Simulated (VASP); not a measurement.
The system is Ti.

```
Ti
1.0
     2.90343    0.00000    0.00000
    -1.45171    2.51444    0.00000
     0.00000    0.00000    2.42605
Ti
1
Direct
  0.00000 0.00000 0.00000
```

The cell was generated, and may not be a known phase.

```yaml
Program: VASP 6.6.1
Task: relaxation of cell and atoms
Functional: PBE
Potentials_or_basis: VASP PAW PBE potentials, release 64 (Ti_sv)
Cutoff: 600 eV
k_mesh: 6 × 6 × 8
Occupations: gaussian, width 0.1 eV
Spin: no spin polarisation
```

At the start: pressure 0.7 GPa; volume 17.71 Å³/atom.

Problem. How do energy, volume and symmetry change on relaxing?

Solution. Over 13 steps the energy falls by 73.5 meV/atom and the volume is 17.60 Å³/atom (-0.7 %); space group P6/mmm (No. 191, to 0.1 Å) before and after.

The path:
```
step  energy change (eV)  largest force (eV/Å)  pressure (GPa)  volume (Å³)
   1              0.0000                0.0000            0.69        17.71
   2             -0.0268                0.0000           -0.73        17.89
   3             -0.0279                0.0000           -0.90        17.91
   4             -0.0328                0.0000           -1.33        17.96
   5             -0.0538                0.0000           -1.95        18.04
   6             -0.0623                0.0000           -2.06        18.16
   7             -0.0691                0.0000           -2.79        18.12
   8             -0.0694                0.0000           -2.47        18.12
   9             -0.0636                0.0000            2.74        17.17
  10             -0.0725                0.0000           -0.69        17.76
  11             -0.0725                0.0000           -0.66        17.75
  12             -0.0733                0.0000            0.07        17.52
  13             -0.0735                0.0000            0.11        17.60
```

Final structure:
```cif
data_structure
_symmetry_space_group_name_H-M 'P 1'
_symmetry_Int_Tables_number 1
_cell_length_a 2.7357
_cell_length_b 2.7357
_cell_length_c 2.7148
_cell_angle_alpha 90.000
_cell_angle_beta 90.000
_cell_angle_gamma 120.000
_cell_volume 17.60
loop_
_atom_site_label
_atom_site_type_symbol
_atom_site_fract_x
_atom_site_fract_y
_atom_site_fract_z
_atom_site_occupancy
Ti1 Ti 0.00000 0.00000 0.00000 1
```

Caveat: the k points lie up to 0.44 Å⁻¹ apart in the final cell.

Timing: the PBE cell relaxation behind this took 86 s (wall time) on one MPI rank of AMD EPYC 9R45 (Zen 5). Launch command: `mpirun -np 1 vasp_std > vasp.out`. The host was shared with other jobs, which can slow a run.
